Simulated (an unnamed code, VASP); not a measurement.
## One calculation of ScCd2, two programs

File INCAR:

```
SYSTEM = ScCd2
PREC = Accurate ; ENCUT = 600
EDIFF = 1E-6 ; ISMEAR = 0
SIGMA = 0.1 ; LREAL = .FALSE.
LASPH = .TRUE. ; NELM = 100
ALGO = Fast ; ISIF = 3
LWAVE = .FALSE. ; LCHARG = .FALSE.
GGA = PE ; IBRION = 2
NSW = 90 ; EDIFFG = -0.04
```

File KPOINTS:

```
Automatic mesh
0
G
  4 4 4
  0 0 0
```

File POSCAR:

```
ScCd2
1.0
    6.0480897017      0.0000000000      0.0000000000
    0.0000000000      6.0480897017      0.0000000000
    0.0000000000      0.0000000000      3.8955806329
Sc Cd
2 4
Direct
    0.0000000000      0.0000000000      0.0000000000
    0.5000000000      0.5000000000      0.5000000000
    0.3060000000      0.3060000000      0.0000000000
    0.1940000000      0.8060000000      0.5000000000
    0.6940000000      0.6940000000      0.0000000000
    0.8060000000      0.1940000000      0.5000000000
```

Input for the unnamed code:

```yaml
crystal:
  lattice:
    - [6.0480897017, 0.0, 0.0]
    - [0.0, 6.0480897017, 0.0]
    - [0.0, 0.0, 3.8955806329]
  atoms:
    - { symbol: Sc, position: [0.0, 0.0, 0.0] }
    - { symbol: Sc, position: [0.5, 0.5, 0.5] }
    - { symbol: Cd, position: [0.306, 0.306, 0.0] }
    - { symbol: Cd, position: [0.194, 0.806, 0.5] }
    - { symbol: Cd, position: [0.694, 0.694, 0.0] }
    - { symbol: Cd, position: [0.806, 0.194, 0.5] }
basis:
  ecutwfc: 420
kpoints:
  mp_grid: { grid: [4, 4, 4] }
hamiltonian:
  xc: pbe
scf:
  occupations: { method: gaussian, width: 0.1 }
  lower_state_search: "off"
output:
  forces: true
  stress: true
  eigenvalues: true
relax:
  adjacent_minimum: "off"
  f_tol: 0.04
  max_steps: 70
  cell: { stress_tol: 0.4 }
```

Alike in both runs: task relaxation of cell and atoms; functional PBE; k mesh 4 × 4 × 4; occupations gaussian, width 0.1 eV; no spin polarisation.

|  | VASP | unnamed code |
| --- | --- | --- |
| version | VASP 6.6.1 | unnamed code |
| potentials or method | VASP PAW PBE potentials, release 64 (Sc_sv, Cd) | scalar-relativistic, plane waves, PAW |
| plane-wave cutoff (eV) | 600 | 420 |
| valence electrons in the cell | 70 | 102 |

The unnamed code gave:

```
gap on the k mesh at the Fermi level, each at its own relaxed structure (eV)  : none
relaxed volume (Å³/atom)                                                      : 32.77
relaxed length of the cell vector where the two differ most in proportion (Å) : 4.343
```

Problem. Estimate VASP's values.

Solution. gap on the k mesh at the Fermi level, each at its own relaxed structure (eV): none; relaxed volume (Å³/atom): 33.02; relaxed length of the cell vector where the two differ most in proportion (Å): 4.442.

A gap of «none» marks a metal or a gap that the smearing closes. VASP's potentials hold 70 valence electrons a cell and the unnamed code's 102, so a difference there can come from the potentials and not from the codes.

The k mesh is coarse, so the values compare programs but aren't converged. Noted on VASP's run: the volume moved by over 15 %.

Cost of the runs:

- unnamed code: 104 s of wall time on 1 thread of an Intel Xeon Platinum 8259CL (Skylake/Cascade Lake), started by `dft run input.yaml --threads 1 --pin off --max-ram 2560MiB --backend cpu --events-out ev --progress --plain --runs-dir out`.

Each run was timed once on a host shared with other jobs, which can slow it. The unnamed code's time covers its whole relaxation, of 7 steps. The unnamed code was a development build. These times show the scale of the cost.
